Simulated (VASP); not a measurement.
A run of VASP 6.6.1 is set up as follows.

Contents of POSCAR:

```
CdAg
1.0
    2.9293391922      0.0000000000      0.0000000000
   -1.0009291317      2.7530290547      0.0000000000
    0.0000000000      0.0000000000     13.0400250000
Cd Ag
2 2
Direct
    0.5000000000      0.5000000000      0.4100203029
    0.5000000000      0.5000000000      0.7699390914
    0.0000000000      0.0000000000      0.2300609086
    0.0000000000      0.0000000000      0.5899796971
```

Contents of INCAR.step1:

```
SYSTEM = CdAg
PREC     = Accurate       ! precision mode
ENCUT    = 440            ! plane-wave cutoff, eV
ISMEAR   = -1             ! smearing method
SIGMA    = 0.02           ! smearing width, eV
LREAL    = .False.        ! projectors in reciprocal space
LASPH    = .True.         ! aspherical terms in the spheres
NELM     = 120            ! most SCF steps
LDIPOL   = .True.       
IDIPOL   = 3            
DIPOL    = 0.5 0.5 0.500
NBANDS   = 31             ! bands
GGA      = PE             ! functional
ALGO     = Normal         ! electronic algorithm
EDIFF    = 1E-5           ! SCF threshold, eV
LWAVE    = .True.         ! write WAVECAR
LCHARG   = .False.        ! write CHGCAR
GGA_COMPAT= .False.      
NELMDL   = -8
```

INCAR.step2

```
SYSTEM = CdAg
PREC     = Accurate       ! precision mode
ENCUT    = 440            ! plane-wave cutoff, eV
EDIFF    = 1E-6           ! SCF threshold, eV
ISMEAR   = -1             ! smearing method
SIGMA    = 0.02           ! smearing width, eV
LREAL    = .False.        ! projectors in reciprocal space
LASPH    = .True.         ! aspherical terms in the spheres
NELM     = 120            ! most SCF steps
ALGO     = Normal         ! electronic algorithm
ISIF     = 2              ! what is computed and relaxed
LWAVE    = .False.        ! write WAVECAR
LCHARG   = .False.        ! write CHGCAR
LDIPOL   = .True.       
IDIPOL   = 3            
DIPOL    = 0.5 0.5 0.500
METAGGA  = R2SCAN         ! meta-GGA
LMIXTAU  = .True.       
NBANDS   = 31             ! bands
ISTART   = 1            
GGA_COMPAT= .False.
```

The input KPOINTS:

```
Automatic mesh
0
Gamma
  6 6 1
  0 0 0
```

Potentials or basis: VASP PAW PBE potentials, release 64 (Cd, Ag).

Run with:

```bash
$ cat potpaw_PBE.64/Cd/POTCAR potpaw_PBE.64/Ag/POTCAR > POTCAR
$ cp INCAR.step1 INCAR
$ mpirun -np 1 vasp_std > vasp.out
$ cp INCAR.step2 INCAR
$ mpirun -np 1 vasp_std > vasp.out
```

Problem. What does it give for the largest force?

Solution. 0.156 eV/Å.

Problem. Predict the band gap on the k mesh.

Solution. Zero (bands 23 and 24 overlap by 3.63 eV).

Forces in eV/Å, atoms in the order of the input:
```
Cd   0.000  0.000 -0.041
Cd   0.000  0.000  0.070
Ag   0.000  0.000  0.126
Ag   0.000  0.000 -0.156
```

Caveat: the k points lie up to 0.38 Å⁻¹ apart, too coarse for converged energies and pressures of a metal; the PAW data sets were made with another functional, which shifts forces and pressure a little.

Timing: the r2SCAN single point behind this (4 atoms in its input) took 2.9 min (wall time) on one MPI rank of Intel Xeon 8481C. The host was shared with other jobs.
